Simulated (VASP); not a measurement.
# WS2 (Fm-3m) in VASP: single point with LDA

Aim: the single point of WS2 with LDA.

All numbers are computed with VASP 6.6.1; they aren't measurements. Logs are shortened: lines on timing, memory, paths and dates and some standing lists are left out, and cuts for length are marked.

## (1) The cell of the first run

Symmetry: Fm-3m, No. 225, cubic system. The conventional cell has a = 5.862 Å, b = 5.862 Å, c = 5.862 Å, α = 90.00°, β = 90.00°, γ = 90.00°. W (site symmetry m-3m) has 8 S at 2.54 Å within 3.3 Å. S (site symmetry -43m) has 4 W at 2.54 Å and 6 S at 2.93 Å within 3.3 Å.

## (2) Single point, LDA

Input file INCAR:

```
SYSTEM = WS2
  ALGO = Normal
  EDIFF = 1E-6
  ENCUT = 500
  GGA_COMPAT = .False.
  ISIF = 2
  ISMEAR = -1
  LASPH = .True.
  LCHARG = .False.
  LREAL = .False.
  LWAVE = .False.
  NBANDS = 20
  NELM = 120
  PREC = Accurate
  SIGMA = 0.02
```

Input file KPOINTS:

```
k-points
0
Gamma
  8 8 8
  0 0 0
```

Input file POSCAR:

```
WS2
1.0
    0.0000000000      2.9311595479      2.9311595479
    2.9311595479      0.0000000000      2.9311595479
    2.9311595479      2.9311595479      0.0000000000
W S
1 2
Direct
    0.0000000000      0.0000000000      0.0000000000
    0.2500000000      0.2500000000      0.2500000000
    0.7500000000      0.7500000000      0.7500000000
```

Potentials or basis: VASP PAW LDA potentials, release 64 (W_sv, S).

Run with:

```
> cat potpaw_LDA.64/W_sv/POTCAR potpaw_LDA.64/S/POTCAR > POTCAR
> mpirun -np 1 vasp_std > vasp.out
```

OUTCAR:

```text
SYSTEM = WS2
   EDIFF = 1E-6
   ENCUT = 500
   ISIF = 2
   ISMEAR = -1
   LASPH = .True.
   LREAL = .False.
   NELM = 120
   PREC = Accurate

 ion  position               nearest neighbor table
   1  0.000  0.000  0.000-   3 2.54   3 2.54   3 2.54   2 2.54   3 2.54   2 2.54   2 2.54   2 2.54

   2  0.250  0.250  0.250-   1 2.54   1 2.54   1 2.54   1 2.54
   3  0.750  0.750  0.750-   1 2.54   1 2.54   1 2.54   1 2.54

  LATTYP: Found a face centered cubic cell.
 ALAT       =     5.8623190958

  Lattice vectors:

 A1 = (   0.0000000000,   2.9311595479,   2.9311595479)
 A2 = (   2.9311595479,   0.0000000000,   2.9311595479)
 A3 = (   2.9311595479,   2.9311595479,   0.0000000000)

Analysis of symmetry for initial positions (statically):
=====================================================================
 Subroutine PRICEL returns:
 Original cell was already a primitive cell.

 Routine SETGRP: Setting up the symmetry group for a
 face centered cubic supercell.

 Subroutine GETGRP returns: Found 48 space group operations
 (whereof 48 operations were pure point group operations)
 out of a pool of 48 trial point group operations.

The static configuration has the point symmetry O_h .

Analysis of symmetry for dynamics (positions and initial velocities):
=====================================================================
 Subroutine PRICEL returns:
 Original cell was already a primitive cell.

 Routine SETGRP: Setting up the symmetry group for a
 face centered cubic supercell.

 Subroutine GETGRP returns: Found 48 space group operations
 (whereof 48 operations were pure point group operations)
 out of a pool of 48 trial point group operations.

The dynamic configuration has the point symmetry O_h .

 Subroutine INISYM returns: Found 48 space group operations
 (whereof 48 operations are pure point group operations),
 and found     1 'primitive' translations

----------------------------------------------------------------------------------------

                                     Primitive cell

  volume of cell :      50.3673

  direct lattice vectors                    reciprocal lattice vectors
     0.000000000  2.931159548  2.931159548    -0.170580957  0.170580957  0.170580957
     2.931159548  0.000000000  2.931159548     0.170580957 -0.170580957  0.170580957
     2.931159548  2.931159548  0.000000000     0.170580957  0.170580957 -0.170580957

  length of vectors
     4.145285586  4.145285586  4.145285586     0.295454884  0.295454884  0.295454884

  position of ions in fractional coordinates (direct lattice)
     0.000000000  0.000000000  0.000000000
     0.250000000  0.250000000  0.250000000
     0.750000000  0.750000000  0.750000000

  ion indices of the primitive-cell ions
   primitive index   ion index
                 1           1
                 2           2
                 3           3

----------------------------------------------------------------------------------------

 KPOINTS: k-points

Automatic generation of k-mesh.
 Grid dimensions read from file:
 generate k-points for:    8    8    8

 Generating k-lattice:

  Cartesian coordinates                     Fractional coordinates (reciprocal lattice)
    -0.021322620  0.021322620  0.021322620     0.125000000  0.000000000  0.000000000
     0.021322620 -0.021322620  0.021322620     0.000000000  0.125000000  0.000000000
     0.021322620  0.021322620 -0.021322620     0.000000000  0.000000000  0.125000000

  Length of vectors
     0.036931860  0.036931860  0.036931860

  Shift w.r.t. Gamma in fractional coordinates (k-lattice)
     0.000000000  0.000000000  0.000000000

 Subroutine IBZKPT returns following result:
 ===========================================

 Found     29 irreducible k-points:

 Following reciprocal coordinates:
            Coordinates               Weight
  0.000000  0.000000  0.000000      1.000000
  0.125000  0.000000  0.000000      8.000000
  0.250000  0.000000  0.000000      8.000000
  0.375000  0.000000  0.000000      8.000000
  0.500000  0.000000  0.000000      4.000000
  0.125000  0.125000  0.000000      6.000000
[... 16 lines left out ...]
  0.500000  0.250000  0.125000     48.000000
 -0.375000  0.250000  0.125000     24.000000
 [... further k-points ...]
   k-points           NKPTS =     29   k-points in BZ     NKDIM =     29   number of bands    NBANDS=     20
   number of dos      NEDOS =    301   number of ions     NIONS =      3
   total plane-waves  NPLWV =  27000
   dimension x,y,z NGX =    30 NGY =   30 NGZ =   30
   dimension x,y,z NGXF=    60 NGYF=   60 NGZF=   60
   ions per type =               1   2
   NGX,Y,Z   is equivalent  to a cutoff of  12.03, 12.03, 12.03 a.u.
   NGXF,Y,Z  is equivalent  to a cutoff of  24.06, 24.06, 24.06 a.u.
 SYSTEM =  WS2
   PREC   = accura    normal or accurate (medium, high low for compatibility)
   ISTART =      0    job   : 0-new  1-cont  2-samecut
   ICHARG =      2    charge: 1-file 2-atom 10-const
   ISPIN  =      1    spin polarized calculation?
   LNONCOLLINEAR =      F non collinear calculations
   LSORBIT =      F    spin-orbit coupling
   LASPH  =      T    aspherical Exc in radial PAW
   ENCUT  =  500.0 eV  36.75 Ry    6.06 a.u.   7.56  7.56  7.56*2*pi/ulx,y,z
   NELM   =    120;   NELMIN=  2; NELMDL= -5     # of ELM steps
   EDIFF  = 0.1E-05   stopping-criterion for ELM
   LREAL  =      F    real-space projection
   EDIFFG = 0.1E-04   stopping-criterion for IOM
   NSW    =      0    number of steps for IOM
   IBRION =     -1    ionic relax: 0-MD 1-quasi-New 2-CG
   NFREE  =      0    steps in history (QN), initial steepest desc. (CG)
   ISIF   =      2    stress and relaxation
   ISYM   =      2    0-nonsym 1-usesym 2-fastsym
   POTIM  = 0.5000    time-step for ionic-motion
   TEBEG  =    0.0;   TEEND  =   0.0 temperature during run
   PSTRESS=    0.0 pullay stress
   NELECT =      26.0000    total number of electrons
   NUPDOWN=      -1.0000    fix difference up-down
   EMIN   =  10.00;   EMAX   =-10.00  energy-range for DOS
   EFERMI =   0.00;   METHOD = LEGACY
   ISMEAR =    -1;   SIGMA  =   0.02  broadening in eV -4-tet -1-fermi 0-gaus
   EFERMI_NEDOS =   21; number of points for ismear=-14 and -15
   IALGO  =     38    algorithm
   IMIX   =      4    mixing-type and parameters
     AMIX     =   0.40;   BMIX     =  1.00
     AMIX_MAG =   1.60;   BMIX_MAG =  1.00
  volume/ion in A,a.u.               =      16.79       113.30
  Fermi-wavevector in a.u.,A,eV,Ry     =   1.313257  2.481696 23.465216  1.724645
  Thomas-Fermi vector in A             =   2.443593
   LORBIT       =      0    0 simple, 1 ext, 2 COOP (PROOUT), +10 PAW based schemes
   GGA     = CA    functional components
   LHFCALC =     F    Hartree Fock is set to
   AEXX    =    0.0000 exact exchange contribution
   IVDW    =     0    specifies the selected vdW correction
   LEPSILON=     F    determine dielectric tensor
   LRPA    =     F    only Hartree local field effects (RPA)
 non-spin polarized calculation
  energy-cutoff  :      500.00
  volume of cell :       50.37
 maximum number of plane-waves:      1303
   NGX = 15   NGY = 15   NGZ = 15

 number of electron      25.9999999 magnetization

 Free energy of the ion-electron system (eV)
  ---------------------------------------------------
  ext. energy  EPLUGINS =         0.00000000
  ---------------------------------------------------
  free energy    TOTEN  =       -23.83964900 eV

  energy without entropy =      -23.83204559  energy(sigma->0) =      -23.83584729

 E-fermi :   8.0753     XC(G=0): -11.6337

 val. band max:        8.0736933064   @ k =   0.5000   0.2500   0.0000
 cond. band min:       8.0762781036   @ k =   0.5000   0.3750   0.1250
 fundamental gap:      0.0025847973
 Fermi energy:         8.0752833394

 k-point     1 :       0.0000    0.0000    0.0000
  band No.  band energies     occupation
      1     -65.7456      2.00000
      2     -30.1928      2.00000
      3     -30.1928      2.00000
      4     -30.1928      2.00000
      5      -7.6688      2.00000
      6      -2.7746      2.00000
[... 12 lines left out ...]
     19      13.0520      0.00000
     20      13.0520      0.00000

 k-point     2 :       0.1250    0.0000    0.0000
  band No.  band energies     occupation
      1     -65.7455      2.00000
      2     -30.1972      2.00000
      3     -30.1934      2.00000
      4     -30.1934      2.00000
      5      -7.4978      2.00000
      6      -3.1441      2.00000
[... 12 lines left out ...]
     19      13.9172      0.00000
     20      13.9406      0.00000

 k-point     3 :       0.2500    0.0000    0.0000
  band No.  band energies     occupation
      1     -65.7454      2.00000
      2     -30.2080      2.00000
      3     -30.1951      2.00000
      4     -30.1951      2.00000
      5      -7.0209      2.00000
      6      -3.8885      2.00000
[... 12 lines left out ...]
     19      15.1146      0.00000
     20      15.1146      0.00000

 k-point     4 :       0.3750    0.0000    0.0000
  band No.  band energies     occupation
      1     -65.7452      2.00000
      2     -30.2187      2.00000
      3     -30.1967      2.00000
      4     -30.1967      2.00000
      5      -6.3535      2.00000
      6      -4.6447      2.00000
[... 12 lines left out ...]
     19      16.1584      0.00000
     20      16.5048      0.00000

 k-point     5 :       0.5000    0.0000    0.0000
  band No.  band energies     occupation
      1     -65.7451      2.00000
      2     -30.2231      2.00000
      3     -30.1974      2.00000
      4     -30.1974      2.00000
      5      -5.8454      2.00000
      6      -5.1508      2.00000
[... 12 lines left out ...]
     19      15.8381      0.00000
     20      17.3219      0.00000
[... 353 lines left out ...]
      6      -4.7983      2.00000
[... 12 lines left out ...]
     19      15.1068      0.00000
     20      16.6175      0.00000

 k-point    22 :       0.3750    0.2500    0.1250
  band No.  band energies     occupation
      1     -65.7453      2.00000
      2     -30.2111      2.00000
      3     -30.2004      2.00000
      4     -30.1970      2.00000
      5      -6.6244      2.00000
      6      -4.2432      2.00000
[... 12 lines left out ...]
     19      15.3931      0.00000
     20      16.9119      0.00000

 k-point    23 :       0.5000    0.2500    0.1250
  band No.  band energies     occupation
      1     -65.7451      2.00000
      2     -30.2168      2.00000
      3     -30.2042      2.00000
      4     -30.1988      2.00000
      5      -6.0200      2.00000
      6      -4.7589      2.00000
[... 12 lines left out ...]
     19      15.6799      0.00000
     20      17.3598      0.00000

 k-point    24 :      -0.3750    0.2500    0.1250
  band No.  band energies     occupation
      1     -65.7451      2.00000
      2     -30.2192      2.00000
      3     -30.2055      2.00000
      4     -30.1997      2.00000
      5      -5.5430      2.00000
      6      -5.1690      2.00000
[... 12 lines left out ...]
     19      15.1928      0.00000
     20      18.1589      0.00000

 [... further k-points ...]

------------------------ aborting loop because EDIFF is reached ----------------------------------------

  FORCE on cell =-STRESS in cart. coord.  units (eV):
  Direction    XX          YY          ZZ          XY          YZ          ZX
  --------------------------------------------------------------------------------------
  -------------------------------------------------------------------------------------
  Total       -2.2383932     -2.2383932     -2.2383932      0.0000000      0.0000000      0.0000000
  in kB      -71.2030492    -71.2030492    -71.2030492      0.0000000      0.0000000      0.0000000
  external PRESSURE =     -71.2030492 kB  Pullay stress =       0.0000000 kB

 VOLUME and BASIS-vectors are now :
 -----------------------------------------------------------------------------
  energy-cutoff  :      500.00
  volume of cell :       50.37
      direct lattice vectors                 reciprocal lattice vectors
     0.000000000  2.931159548  2.931159548    -0.170580957  0.170580957  0.170580957
     2.931159548  0.000000000  2.931159548     0.170580957 -0.170580957  0.170580957
     2.931159548  2.931159548  0.000000000     0.170580957  0.170580957 -0.170580957

 POSITION                                       TOTAL-FORCE (eV/Angst)
 -----------------------------------------------------------------------------------
      0.00000      0.00000      0.00000        -0.000000      0.000000     -0.000000
      1.46558      1.46558      1.46558         0.000000      0.000000     -0.000000
      4.39674      4.39674      4.39674        -0.000000     -0.000000      0.000000
 -----------------------------------------------------------------------------------
    total drift:                                0.000000     -0.000000     -0.000000

  FREE ENERGIE OF THE ION-ELECTRON SYSTEM (eV)
  ---------------------------------------------------
  free  energy   TOTEN  =       -23.8396489984 eV

  energy  without entropy=      -23.8320455876  energy(sigma->0) =      -23.83584729
```

It used 37 s of CPU time on 1 thread of Intel(R) Xeon(R) Processor (Emerald Rapids), on a shared host.

What came out:

```
Free energy            : -23.8396 eV
Pressure               : -7.1 GPa
Band gap on the k mesh : zero (bands 13 and 14 overlap by 1.14 eV)
```

Levels at points of the mesh, in eV from the Fermi level:
```
           k point  band 9  band 10  band 11  band 12  band 13  band 14  band 15  band 16  band 17  band 18
(0.00, 0.00, 0.00)   -6.36    -1.01    -1.01    -0.71    -0.71    -0.71     4.69     4.69     4.69     4.98
(0.50, 0.00, 0.00)   -4.46    -3.26    -3.19    -3.19    -0.41    -0.41     1.98     4.60     4.60     6.53
(0.50, 0.50, 0.00)   -5.34    -2.67    -2.67    -1.25     0.27     0.79     2.17     3.72     3.72     5.95
```

Caveat: the cell stands under tension; the structure was generated, so it needn't be the stable form of WS2; spin-orbit coupling is left out, which moves the levels of the heavy elements.
